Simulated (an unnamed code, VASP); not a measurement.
**Two plane-wave programs on Nb**

```
Nb
1.0
    -1.73051    1.73051    1.66395
     1.73051   -1.73051    1.66395
     1.73051    1.73051   -1.66395
Nb
1
Direct
  0.00000 0.00000 0.00000
```

Alike in both runs: task single point; functional PBE; k mesh 9 × 9 × 9; occupations fermi-dirac, width 0.05 eV; no spin polarisation.

|  | VASP | unnamed code |
| --- | --- | --- |
| version | VASP 6.6.1 | unnamed code |
| potentials or method | VASP PAW PBE potentials, release 64 (Nb_sv) | unnamed-code PAW |
| plane-wave cutoff (eV) | 500 | 420 |
| valence electrons in the cell | 13 | 13 |

The unnamed code gave:

```
gap on the k mesh at the Fermi level (eV)                     : none
pressure (GPa)                                                : -13.7
traceless stress, the component that is largest in VASP (GPa) : 2.88
```

Question: Which values does VASP return?

Answer: gap on the k mesh at the Fermi level (eV): none; pressure (GPa): -13.9; traceless stress, the component that is largest in VASP (GPa): 2.86.

A gap of «none» marks a metal or a gap that the smearing closes.

Run times:

- unnamed code: 0.83 s of wall time on 2 threads of an Arm Neoverse V1, started by `dft run input.yaml --threads 2 --pin off --max-ram 5632MiB --backend cpu --events-out ev --progress --plain --runs-dir out`.

Each run was timed once on a host shared with other jobs, which can slow it. A time includes anything else that the run computed. The unnamed code was a development build.
